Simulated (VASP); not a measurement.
# Hg (Pm-3m) in VASP: a series of runs, part 2 of 2

VASP 6.6.1. The steps go on from the part before.

## (4) Single point, BLYP (99.08 Å³/atom)

This run uses another cell than the first one, of 99.08 Å³/atom.

INCAR reads:

```
SYSTEM = Hg
AGGAC = 1.0
AGGAX = 1.0
ALDAC = 0.0
ALDAX = 1.0
ALGO = Normal
EDIFF = 1E-6
ENCUT = 500
GGA = B5
GGA_COMPAT = .FALSE.
ISIF = 2
ISMEAR = -1
LASPH = .TRUE.
LCHARG = .TRUE.
LELF = .TRUE.
LREAL = .FALSE.
LVHAR = .TRUE.
LWAVE = .FALSE.
NBANDS = 12
NELM = 120
PREC = Accurate
SIGMA = 0.1
```

KPOINTS reads:

```
k-points
0
G
  8 8 8
  0 0 0
```

POSCAR reads:

```
Hg
1.0
    4.6272683666      0.0000000000      0.0000000000
    0.0000000000      4.6272683666      0.0000000000
    0.0000000000      0.0000000000      4.6272683666
Hg
1
Direct
    0.0000000000      0.0000000000      0.0000000000
```

Potentials or basis: VASP PAW PBE potentials, release 64 (Hg).

Run with:

```
cat potpaw_PBE.64/Hg/POTCAR > POTCAR
mpirun -np 1 vasp_std > vasp.out
```

OUTCAR:

```text
SYSTEM = Hg
   EDIFF = 1E-6
   ENCUT = 500
   GGA = B5
   ISIF = 2
   ISMEAR = -1
   LASPH = .TRUE.
   LREAL = .FALSE.
   NELM = 120
   PREC = Accurate

 ion  position               nearest neighbor table
   1  0.000  0.000  0.000-

  LATTYP: Found a simple cubic cell.
 ALAT       =     4.6272683666

  Lattice vectors:

 A1 = (   4.6272683666,   0.0000000000,   0.0000000000)
 A2 = (   0.0000000000,   4.6272683666,   0.0000000000)
 A3 = (   0.0000000000,   0.0000000000,   4.6272683666)

Analysis of symmetry for initial positions (statically):
=====================================================================
 Subroutine PRICEL returns:
 Original cell was already a primitive cell.

 Routine SETGRP: Setting up the symmetry group for a
 simple cubic supercell.

 Subroutine GETGRP returns: Found 48 space group operations
 (whereof 48 operations were pure point group operations)
 out of a pool of 48 trial point group operations.

The static configuration has the point symmetry O_h .

Analysis of symmetry for dynamics (positions and initial velocities):
=====================================================================
[... 160 lines left out ...]
 fundamental gap:      3.4637590188
 Fermi energy:        -2.6162176659

 k-point     1 :       0.0000    0.0000    0.0000
  band No.  band energies     occupation
      1      -8.1372      2.00000
      2      -8.1372      2.00000
      3      -8.0402      2.00000
      4      -8.0402      2.00000
      5      -8.0402      2.00000
      6      -5.8808      2.00000
      7       2.5046      0.00000
      8       2.5046      0.00000
      9       2.5046      0.00000
     10       3.4375      0.00000
     11       5.6352      0.00000
     12       5.6352      0.00000
[... 331 lines left out ...]
 k-point    24 :       0.5000    0.3750    0.1250
  band No.  band energies     occupation
      1      -8.0972      2.00000
      2      -8.0854      2.00000
      3      -8.0694      2.00000
      4      -8.0650      2.00000
      5      -8.0135      2.00000
      6      -4.8434      2.00000
      7      -0.1377      0.00000
      8       0.3509      0.00000
      9       2.9140      0.00000
     10       3.5286      0.00000
     11       6.5534      0.00000
     12       7.0528      0.00000

 [... further k-points ...]
[... 5 lines left out ...]
  --------------------------------------------------------------------------------------
  -------------------------------------------------------------------------------------
  Total        0.0165855      0.0165855      0.0165855      0.0000000      0.0000000      0.0000000
  in kB        0.2682042      0.2682042      0.2682042      0.0000000      0.0000000      0.0000000
  external PRESSURE =       0.2682042 kB  Pullay stress =       0.0000000 kB

 VOLUME and BASIS-vectors are now :
 -----------------------------------------------------------------------------
  energy-cutoff  :      500.00
  volume of cell :       99.08
      direct lattice vectors                 reciprocal lattice vectors
     4.627268367  0.000000000  0.000000000     0.216110223  0.000000000  0.000000000
     0.000000000  4.627268367  0.000000000     0.000000000  0.216110223  0.000000000
     0.000000000  0.000000000  4.627268367     0.000000000  0.000000000  0.216110223

 POSITION                                       TOTAL-FORCE (eV/Angst)
 -----------------------------------------------------------------------------------
      0.00000      0.00000      0.00000         0.000000      0.000000      0.000000
 -----------------------------------------------------------------------------------
    total drift:                                0.000000     -0.000000     -0.000000

  FREE ENERGIE OF THE ION-ELECTRON SYSTEM (eV)
  ---------------------------------------------------
  free  energy   TOTEN  =        -0.0048541920 eV

  energy  without entropy=       -0.0048541875  energy(sigma->0) =       -0.00485419
```

OSZICAR:

```text
N       E                     dE             d eps       ncg     rms          rms(c)
DAV:   1     0.713423386739E+02    0.71342E+02   -0.46115E+03   840   0.748E+02
DAV:   2     0.251171717057E+01   -0.68831E+02   -0.64266E+02   940   0.185E+02
DAV:   3    -0.160479860774E-01   -0.25278E+01   -0.25231E+01   984   0.376E+01
DAV:   4    -0.222066763286E-01   -0.61587E-02   -0.61585E-02   904   0.237E+00
DAV:   5    -0.222289633803E-01   -0.22287E-04   -0.22287E-04   980   0.121E-01    0.119E+00
DAV:   6    -0.566681919918E-02    0.16562E-01   -0.51715E-02   912   0.205E+00    0.171E-01
DAV:   7    -0.489316926246E-02    0.77365E-03   -0.31816E-03   888   0.451E-01    0.634E-02
DAV:   8    -0.485398606838E-02    0.39183E-04   -0.61852E-05   876   0.700E-02    0.111E-02
DAV:   9    -0.485419200368E-02   -0.20594E-06   -0.14352E-06   924   0.778E-03
   1 F= -.48541920E-02 E0= -.48541897E-02  d E =-.454995E-08
```

It took 68 s on 1 thread of Intel Xeon 8481C, shared host; peak memory 0.21 GiB.

What came out:

```yaml
Free_energy: -0.0049 eV
Pressure: 0.0 GPa
Band_gap_on_the_k_mesh: 3.46 eV (least direct gap 4.45 eV)
```

Caveat: the PAW data sets were made with another functional, which shifts forces and pressure a little; spin-orbit coupling is left out, which moves the levels of the heavy elements. A k mesh can miss the band edges.

## (5) Overview

| cell | gap on the mesh (eV) | pressure (GPa) |
| --- | --- | --- |
| a = 4.758 Å, 1 atom | 3.69 | 0.0 |
| a = 4.559 Å, 1 atom | 3.33 | 0.0 |
| a = 4.627 Å, 1 atom | 3.46 | 0.0 |

Alike in all rows: task single point; level BLYP; potentials or basis VASP PAW PBE potentials, release 64 (Hg); no spin polarisation; k mesh 8 × 8 × 8; cutoff (eV) 500; smearing fermi-dirac 0.1 eV.

Caveats: the PAW data sets were made with another functional, which shifts forces and pressure a little; spin-orbit coupling is left out, which moves the levels of the heavy elements; the nearest neighbours stand farther apart than a usual bond (at least some runs).

Absolute energies hang on the potentials; compare differences alone.
